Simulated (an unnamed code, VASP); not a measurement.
**ZnPb2 in VASP and in the unnamed code**

The input INCAR:

```
SYSTEM = ZnPb2
PREC = Accurate ; ENCUT = 600
EDIFF = 1E-6 ; ISMEAR = 0
SIGMA = 0.1 ; LREAL = .FALSE.
LASPH = .TRUE. ; NELM = 100
ALGO = Normal ; ISIF = 3
LWAVE = .FALSE. ; LCHARG = .FALSE.
GGA = PE ; IBRION = 2
NSW = 90 ; EDIFFG = -0.04
```

The input KPOINTS:

```
regular mesh
0
G
  6 6 6
  0 0 0
```

Contents of POSCAR:

```
ZnPb2
1.0
    4.8650014302      0.0000000000      0.0000000000
   -2.4325007152      4.2132148281      0.0000000000
    0.0000000000      0.0000000000      3.4218678407
Zn Pb
1 2
Direct
    0.0000000000      0.0000000000      0.0000000000
    0.3333333333      0.6666666667      0.5000000000
    0.6666666667      0.3333333333      0.5000000000
```

Input for the unnamed code:

```yaml
crystal:
  lattice:
    - [4.8650014302, 0.0, 0.0]
    - [-2.4325007152, 4.2132148281, 0.0]
    - [0.0, 0.0, 3.4218678407]
  atoms:
    - { symbol: Zn, position: [0.0, 0.0, 0.0] }
    - { symbol: Pb, position: [0.3333333333, 0.6666666667, 0.5] }
    - { symbol: Pb, position: [0.6666666667, 0.3333333333, 0.5] }
basis:
  ecutwfc: 420
kpoints:
  mp_grid: { grid: [6, 6, 6] }
hamiltonian:
  xc: pbe
scf:
  occupations: { method: gaussian, width: 0.1 }
  lower_state_search: "off"
output:
  forces: true
  stress: true
  eigenvalues: true
relax:
  adjacent_minimum: "off"
  f_tol: 0.04
  max_steps: 70
  cell: { stress_tol: 0.4 }
```

Alike in both runs: task relaxation of cell and atoms; functional PBE; k mesh 6 × 6 × 6; occupations gaussian, width 0.1 eV; no spin polarisation.

|  | VASP | unnamed code |
| --- | --- | --- |
| version | VASP 6.6.1 | unnamed code |
| potentials or method | VASP PAW PBE potentials, release 64 (Zn, Pb_d), cutoff 600 eV | scalar-relativistic, plane waves, PAW |
| valence electrons in the cell | 40 | 40 |

The unnamed code gave:

* gap on the k mesh at the Fermi level, each at its own relaxed structure (eV): none
* relaxed volume (Å³/atom): 28.32
* relaxed cell length with the largest relative difference (Å): 5.444

Q: Which values does VASP return?

A: gap on the k mesh at the Fermi level, each at its own relaxed structure (eV): none; relaxed volume (Å³/atom): 28.48; relaxed cell length with the largest relative difference (Å): 5.459.

A gap of «none» marks a metal or a gap that the smearing closes.

Neither program's run includes spin-orbit coupling. Noted on VASP's run: the volume moved by over 15 %.

Run times:

|  | VASP | unnamed code |
| --- | --- | --- |
| wall time | not given | 21 s |
| run on | 1 core | 1 thread |
| processor | AMD EPYC 7R13 | Intel Xeon Platinum 8488C (Sapphire Rapids) |
| launch command | `mpirun -np 1 vasp_std > vasp.out` | `dft run input.yaml --threads 1 --pin off --max-ram 2560MiB --backend cpu --events-out ev --progress --plain --runs-dir out` |

Each time is that of a single run on a shared host, so it is rough. The unnamed code's time covers its whole relaxation, of 6 steps. The unnamed code was a development build. These times show the scale of the cost.
